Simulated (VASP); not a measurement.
A run of VASP 6.6.1 is set up as follows.

Contents of INCAR:

```
PREC = Accurate
ENCUT = 520
EDIFF = 1E-7
ISMEAR = 0
SIGMA = 0.02
LREAL = False
LASPH = True
NELM = 100
ALGO = Normal
ISIF = 2
LWAVE = False
LCHARG = False
GGA = PE
NBANDS = 28
```

File KPOINTS:

```
regular mesh
0
Gamma
  8 6 6
```

File POSCAR:

```
PbO
1.0
    3.9934474538      0.0000000000      0.0000000000
    0.0000000000      4.1183498325      0.0000000000
    0.0000000000      0.0000000000      5.6360995768
Pb O
2 2
Direct
    0.0000000000      0.0000000000      0.2888226162
    0.5000000000      0.5000000000      0.7111773838
    0.0000000000      0.5000000000      0.4939887048
    0.5000000000      0.0000000000      0.5060112952
```

Potentials or basis: VASP PAW PBE potentials, release 64 (Pb_d, O).

Command:

```sh
$ cat potpaw_PBE.64/Pb_d/POTCAR potpaw_PBE.64/O/POTCAR > POTCAR
$ mpirun -np 1 vasp_std > vasp.out
```

Q: Predict the pressure.

A: 0.0 GPa.

Q: What does it give for the largest force?

A: 0.037 eV/Å.

Stress tensor (GPa, compression positive):
```
0.09 0.00 0.00
0.00 0.02 0.00
0.00 0.00 0.01
```

Caveat: the cell differs from its parent crystal (atoms taken out).

Time and hardware: the PBE single point behind this (4 atoms in its input) took 2.1 min of wall time on one MPI rank of Intel Xeon Platinum 8559C (Emerald Rapids). The host was shared with other jobs, which can slow a run.
